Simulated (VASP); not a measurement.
# Sc4S3 (R-3m) in VASP: notebook

Runs on Sc4S3. Level: PBE. Tasks: single point.

Program: VASP 6.6.1. These are calculated values, not measurements. Logs are shortened: lines on timing, memory, paths and dates and some standing lists are left out, and cuts for length are marked.

## 1. The cell of the first run

Symmetry: R-3m, No. 166, trigonal system. The conventional cell has a = 3.625 Å, b = 3.625 Å, c = 35.208 Å, α = 90.00°, β = 90.00°, γ = 120.00°. Within 3.4 Å of Sc (site symmetry 3m) lie 3 S at 2.57 Å and 3 Sc at 3.33 Å. Within 3.4 Å of Sc (site symmetry 3m) lie 6 S at 2.57 to 2.63 Å. Within 3.4 Å of S (site symmetry 3m) lie 6 Sc at 2.57 Å. Within 3.8 Å of S (site symmetry -3m) lie 6 Sc at 2.63 Å and 12 S at 3.63 to 3.73 Å.

## 2. Single point, PBE

INCAR

```
PREC     = Accurate       # precision mode
ENCUT    = 520            # plane-wave cutoff, eV
EDIFF    = 1E-6           # SCF threshold, eV
ISMEAR   = 0              # smearing method
SIGMA    = 0.2            # smearing width, eV
LREAL    = F              # projectors in reciprocal space
LASPH    = T              # aspherical terms in the spheres
NELM     = 60             # most SCF steps
ALGO     = Normal         # electronic algorithm
ISIF     = 2              # what is computed and relaxed
LWAVE    = F              # write WAVECAR
LCHARG   = T              # write CHGCAR
GGA      = PE             # functional
LELF     = T              # ELF
LVHAR    = T            
NBANDS   = 40             # bands
```

KPOINTS

```
regular mesh
0
Gamma
  5 5 5
```

POSCAR

```
Sc4S3
1.0
    1.8127201037      1.0465744382     11.7360343990
   -1.8127201037      1.0465744382     11.7360343990
    0.0000000000     -2.0931488813     11.7360343986
Sc S
4 3
Direct
    0.1299449759      0.1299449759      0.1299449759
    0.7118650958      0.7118650958      0.7118650958
    0.8700550241      0.8700550241      0.8700550241
    0.2881349042      0.2881349042      0.2881349042
    0.4208501462      0.4208501462      0.4208501462
    0.0000000000      0.0000000000      0.0000000000
    0.5791498538      0.5791498538      0.5791498538
```

Potentials or basis: VASP PAW PBE potentials, release 64 (Sc_sv, S).

Started as:

```
cat potpaw_PBE.64/Sc_sv/POTCAR potpaw_PBE.64/S/POTCAR > POTCAR
mpirun -np 1 vasp_std > vasp.out
```

OUTCAR:

```text
PREC = Accurate
   ENCUT = 520
   EDIFF = 1E-6
   ISMEAR = 0
   LREAL = F
   LASPH = T
   NELM = 60
   ISIF = 2
   GGA = PE

 ion  position               nearest neighbor table
   1  0.130  0.130  0.130-   5 2.57   5 2.57   5 2.57   3 3.33   3 3.33   3 3.33
   2  0.712  0.712  0.712-   5 2.57   5 2.57   5 2.57   6 2.63   6 2.63   6 2.63
   3  0.870  0.870  0.870-   7 2.57   7 2.57   7 2.57   1 3.33   1 3.33   1 3.33
   4  0.288  0.288  0.288-   7 2.57   7 2.57   7 2.57   6 2.63   6 2.63   6 2.63
   5  0.421  0.421  0.421-   2 2.57   2 2.57   2 2.57   1 2.57   1 2.57   1 2.57
   6  0.000  0.000  0.000-   2 2.63   2 2.63   4 2.63   4 2.63   2 2.63   4 2.63
   7  0.579  0.579  0.579-   4 2.57   4 2.57   4 2.57   3 2.57   3 2.57   3 2.57

  LATTYP: Found a trigonal (rhomboedric) cell.
 ALAT       =    11.9212321361
 COS(alpha) =     0.9537566585

  Lattice vectors:

 A1 = (   1.8127201037,   1.0465744382,  11.7360343990)
 A2 = (  -1.8127201037,   1.0465744382,  11.7360343990)
 A3 = (   0.0000000000,  -2.0931488813,  11.7360343986)

Analysis of symmetry for initial positions (statically):
=====================================================================
 Subroutine PRICEL returns:
 Original cell was already a primitive cell.

 Routine SETGRP: Setting up the symmetry group for a
 trigonal (rhombohedral) supercell.

 Subroutine GETGRP returns: Found 12 space group operations
 (whereof 12 operations were pure point group operations)
 out of a pool of 12 trial point group operations.

The static configuration has the point symmetry D_3d.

Analysis of symmetry for dynamics (positions and initial velocities):
=====================================================================
 Subroutine PRICEL returns:
 Original cell was already a primitive cell.

 Routine SETGRP: Setting up the symmetry group for a
 trigonal (rhombohedral) supercell.

 Subroutine GETGRP returns: Found 12 space group operations
 (whereof 12 operations were pure point group operations)
 out of a pool of 12 trial point group operations.

The dynamic configuration has the point symmetry D_3d.

 Subroutine INISYM returns: Found 12 space group operations
 (whereof 12 operations are pure point group operations),
 and found     1 'primitive' translations

----------------------------------------------------------------------------------------

                                     Primitive cell

  volume of cell :     133.5899

[... 97 lines left out ...]
   NFREE  =      0    steps in history (QN), initial steepest desc. (CG)
   ISIF   =      2    stress and relaxation
   ISYM   =      2    0-nonsym 1-usesym 2-fastsym
   POTIM  = 0.5000    time-step for ionic-motion
   TEBEG  =    0.0;   TEEND  =   0.0 temperature during run
   PSTRESS=    0.0 pullay stress
   NELECT =      62.0000    total number of electrons
   NUPDOWN=      -1.0000    fix difference up-down
   EMIN   =  10.00;   EMAX   =-10.00  energy-range for DOS
   EFERMI =   0.00;   METHOD = LEGACY
   ISMEAR =     0;   SIGMA  =   0.20  broadening in eV -4-tet -1-fermi 0-gaus
   EFERMI_NEDOS =   21; number of points for ismear=-14 and -15
   IALGO  =     38    algorithm
   IMIX   =      4    mixing-type and parameters
     AMIX     =   0.40;   BMIX     =  1.00
     AMIX_MAG =   1.60;   BMIX_MAG =  1.00
  volume/ion in A,a.u.               =      19.08       128.79
  Fermi-wavevector in a.u.,A,eV,Ry     =   1.267499  2.395225 21.858484  1.606553
  Thomas-Fermi vector in A             =   2.400644
   LORBIT       =      0    0 simple, 1 ext, 2 COOP (PROOUT), +10 PAW based schemes
   GGA     = PE    functional components
   LHFCALC =     F    Hartree Fock is set to
   AEXX    =    0.0000 exact exchange contribution
   IVDW    =     0    specifies the selected vdW correction
   LEPSILON=     F    determine dielectric tensor
   LRPA    =     F    only Hartree local field effects (RPA)
 non-spin polarized calculation
 Gauss-broadening in eV      SIGMA  =   0.20
  energy-cutoff  :      520.00
  volume of cell :      133.59
 maximum number of plane-waves:      3618
 NGX is ok and might be reduce to    90

 number of electron      62.0000002 magnetization

 Free energy of the ion-electron system (eV)
  ---------------------------------------------------
  ext. energy  EPLUGINS =         0.00000000
  ---------------------------------------------------
  free energy    TOTEN  =       -48.68288631 eV

  energy without entropy =      -48.59620789  energy(sigma->0) =      -48.63954710

 E-fermi :   6.4294     XC(G=0): -10.5005

 val. band max:        6.4103926155   @ k =   0.4000   0.2000   0.2000
 cond. band min:       6.5035272179   @ k =  -0.2000   0.2000   0.2000
 fundamental gap:      0.0931346024
 Fermi energy:         6.4293822105

 k-point     1 :       0.0000    0.0000    0.0000
  band No.  band energies     occupation
      1     -43.9008      2.00000
      2     -43.8958      2.00000
      3     -43.3218      2.00000
      4     -43.2997      2.00000
      5     -22.6379      2.00000
      6     -22.5677      2.00000
[... 806 lines left out ...]
     39       8.0790      0.00000
     40       8.2350      0.00000

------------------------ aborting loop because EDIFF is reached ----------------------------------------

  FORCE on cell =-STRESS in cart. coord.  units (eV):
  Direction    XX          YY          ZZ          XY          YZ          ZX
  --------------------------------------------------------------------------------------
  -------------------------------------------------------------------------------------
  Total        0.2139725      0.2139725      0.2241967      0.0000000     -0.0000000     -0.0000000
  in kB        2.5662271      2.5662271      2.6888482      0.0000000     -0.0000000     -0.0000000
  external PRESSURE =       2.6071008 kB  Pullay stress =       0.0000000 kB

 VOLUME and BASIS-vectors are now :
 -----------------------------------------------------------------------------
  energy-cutoff  :      520.00
  volume of cell :      133.59
      direct lattice vectors                 reciprocal lattice vectors
     1.812720104  1.046574438 11.736034399     0.275828573  0.159249701  0.028402553
    -1.812720104  1.046574438 11.736034399    -0.275828573  0.159249701  0.028402553
     0.000000000 -2.093148881 11.736034399     0.000000000 -0.318499402  0.028402552

 POSITION                                       TOTAL-FORCE (eV/Angst)
 -----------------------------------------------------------------------------------
      0.00000     -0.00000      4.57512         0.000000     -0.000000      0.002176
      0.00000     -0.00000     25.06342         0.000000      0.000000     -0.007086
      0.00000     -0.00000     30.63299         0.000000      0.000000     -0.002176
      0.00000     -0.00000     10.14468         0.000000     -0.000000      0.007086
      0.00000     -0.00000     14.81734         0.000000      0.000000     -0.026478
      0.00000      0.00000      0.00000         0.000000      0.000000     -0.000000
      0.00000     -0.00000     20.39077         0.000000     -0.000000      0.026478
 -----------------------------------------------------------------------------------
    total drift:                                0.000000      0.000000      0.000000

  FREE ENERGIE OF THE ION-ELECTRON SYSTEM (eV)
  ---------------------------------------------------
  free  energy   TOTEN  =       -48.6828863115 eV

  energy  without entropy=      -48.5962078926  energy(sigma->0) =      -48.63954710
```

Run time: 27 min. Hardware: 1 thread of Intel Xeon Platinum 8259CL at 2.50GHz (Skylake/Cascade Lake), shared host; peak memory 1.3 GiB.

What came out:

* Free energy: -48.6829 eV
* Pressure: 0.3 GPa
* Largest force: 0.026 eV/Å
* Band gap on the k mesh: zero (bands 31 and 32 overlap by 0.07 eV)

Forces in eV/Å, atoms in the order of the input:
```
Sc   0.000  0.000  0.002
Sc   0.000  0.000 -0.007
Sc   0.000  0.000 -0.002
Sc   0.000  0.000  0.007
S    0.000  0.000 -0.026
S    0.000  0.000  0.000
S    0.000  0.000  0.026
```

Caveat: the k points lie up to 0.40 Å⁻¹ apart.

## 3. Single point, PBE

INCAR

```
SYSTEM = Sc4S3
PREC = Accurate
ENCUT = 520
EDIFF = 1E-6
ISMEAR = 0
SIGMA = 0.2
LREAL = .FALSE.
LASPH = .TRUE.
NELM = 60
ALGO = Normal
ISIF = 2
LWAVE = .FALSE.
LCHARG = .FALSE.
GGA = PE
NBANDS = 40
```

KPOINTS

```
Automatic mesh
0
G
  8 8 8
  0 0 0
```

POSCAR

```
Sc4S3
1.0
   -1.8112658892      3.1372045461      0.0000000000
   -3.6225317784      0.0000000000      0.0000000000
   -1.8112658892      1.0457348487     11.7582375873
Sc S
4 3
Direct
    0.8702162634      0.8702162634      0.3893512099
    0.2880694676      0.2880694676      0.1357915972
    0.1297837366      0.1297837366      0.6106487901
    0.7119305324      0.7119305324      0.8642084028
    0.5792845414      0.5792845414      0.2621463757
    1.0000000000      1.0000000000      0.0000000000
    0.4207154586      0.4207154586      0.7378536243
```

Potentials or basis: VASP PAW PBE potentials, release 64 (Sc_sv, S).

Started as:

```
cat potpaw_PBE.64/Sc_sv/POTCAR potpaw_PBE.64/S/POTCAR > POTCAR
mpirun -np 1 vasp_std > vasp.out
```

OUTCAR:

```text
SYSTEM = Sc4S3
   PREC = Accurate
   ENCUT = 520
   EDIFF = 1E-6
   ISMEAR = 0
   LREAL = .FALSE.
   LASPH = .TRUE.
   NELM = 60
   ISIF = 2
   GGA = PE

 ion  position               nearest neighbor table
   1  0.870  0.870  0.389-   5 2.57   5 2.57   5 2.57   3 3.34   3 3.34   3 3.34
   2  0.288  0.288  0.136-   5 2.57   5 2.57   5 2.57   6 2.63   6 2.63   6 2.63
   3  0.130  0.130  0.611-   7 2.57   7 2.57   7 2.57   1 3.34   1 3.34   1 3.34
   4  0.712  0.712  0.864-   7 2.57   7 2.57   7 2.57   6 2.63   6 2.63   6 2.63
[... 1245 lines left out ...]
  Total        0.2434391      0.2434391      0.2110431      0.0000000     -0.0000000     -0.0000000
  in kB        2.9187959      2.9187959      2.5303727      0.0000000     -0.0000000     -0.0000000
  external PRESSURE =       2.7893215 kB  Pullay stress =       0.0000000 kB

 VOLUME and BASIS-vectors are now :
 -----------------------------------------------------------------------------
  energy-cutoff  :      520.00
  volume of cell :      133.63
      direct lattice vectors                 reciprocal lattice vectors
    -1.811265889  3.137204546  0.000000000     0.000000000  0.318755116 -0.028348920
    -3.622531778  0.000000000  0.000000000    -0.276050028 -0.159377558 -0.028348920
    -1.811265889  1.045734849 11.758237587     0.000000000  0.000000000  0.085046759

 POSITION                                       TOTAL-FORCE (eV/Angst)
 -----------------------------------------------------------------------------------
     -5.43380      3.13720      4.57808        -0.000000      0.000000      0.021530
     -1.81127      1.04573      1.59667         0.000000      0.000000     -0.027286
     -1.81127      1.04573      7.18015         0.000000     -0.000000     -0.021530
     -5.43380      3.13720     10.16157        -0.000000     -0.000000      0.027286
     -3.62253      2.09147      3.08238        -0.000000     -0.000000      0.009213
      0.00000      0.00000      0.00000         0.000000      0.000000      0.000000
     -3.62253      2.09147      8.67586         0.000000      0.000000     -0.009213
 -----------------------------------------------------------------------------------
    total drift:                                0.000000      0.000000      0.000000

  FREE ENERGIE OF THE ION-ELECTRON SYSTEM (eV)
  ---------------------------------------------------
  free  energy   TOTEN  =       -48.6746314148 eV

  energy  without entropy=      -48.5965726298  energy(sigma->0) =      -48.63560202
```

Run time: 9 min. Hardware: 1 thread of Intel Xeon Platinum 8259CL at 2.50GHz (Skylake/Cascade Lake), shared host; peak memory 0.42 GiB.

Results:

| Quantity | Value |
| --- | --- |
| Free energy | -48.6746 eV |
| Pressure | 0.3 GPa |
| Largest force | 0.027 eV/Å |
| Band gap on the k mesh | zero (bands 31 and 32 overlap by 0.23 eV) |

Forces on the atoms (eV/Å):
```
Sc   0.000  0.000  0.022
Sc   0.000  0.000 -0.027
Sc   0.000  0.000 -0.022
Sc   0.000  0.000  0.027
S    0.000  0.000  0.009
S    0.000  0.000  0.000
S    0.000  0.000 -0.009
```

Levels at points of the mesh, in eV from the Fermi level:
```
           k point  band 28  band 29  band 30  band 31  band 32  band 33  band 34  band 35
(0.00, 0.00, 0.00)    -3.13    -1.82     0.11     0.14     0.18     0.18     0.53     0.53
(0.50, 0.00, 0.00)    -4.08    -1.65    -0.94    -0.41    -0.06     1.13     1.21     1.38
(0.50, 0.50, 0.00)    -4.09    -1.77    -0.72    -0.42     0.09     0.51     1.46     1.59
(0.00, 0.00, 0.50)    -3.15    -1.35    -0.42     0.12     0.12     0.56     0.72     0.72
```

The gap in the log of VASP goes by the Fermi energy; the results here count the filled bands.